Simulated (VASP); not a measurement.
A run of VASP 6.6.1:

File INCAR:

```
SYSTEM = IrS
ALGO = Normal
EDIFF = 1E-7
EDIFFG = -0.04
ENCUT = 500
GGA = PE
GGA_COMPAT = .FALSE.
IBRION = 2
ISIF = 3
ISMEAR = 0
LASPH = .TRUE.
LCHARG = .FALSE.
LREAL = .FALSE.
LWAVE = .FALSE.
NELM = 120
NELMIN = 4
NSW = 90
PREC = Accurate
SIGMA = 0.1
```

The input KPOINTS:

```
k-points
0
G
  6 6 6
  0 0 0
```

Contents of POSCAR:

```
IrS
1.0
    2.9113650334      0.0000000000      0.0000000000
    0.0000000000      2.9113650334      0.0000000000
    0.0000000000      0.0000000000      3.3473855018
Ir S
1 1
Direct
    0.5000000000      0.5000000000      0.5000000000
    0.0000000000      0.0000000000      0.0000000000
```

Potentials or basis: VASP PAW PBE potentials, release 64 (Ir, S).

Launch:

```bash
$ cat potpaw_PBE.64/Ir/POTCAR potpaw_PBE.64/S/POTCAR > POTCAR
$ mpirun -np 1 vasp_std > vasp.out
```

Hardware: 1 thread of Intel Xeon 8481C, with other jobs on the host.

Question: How long does it take, and how much memory?

Answer: It took 22 s on 1 thread of Intel Xeon 8481C (shared host), peak memory 0.15 GiB. Counts: scf iterations 21, k points 40, ion steps 2.
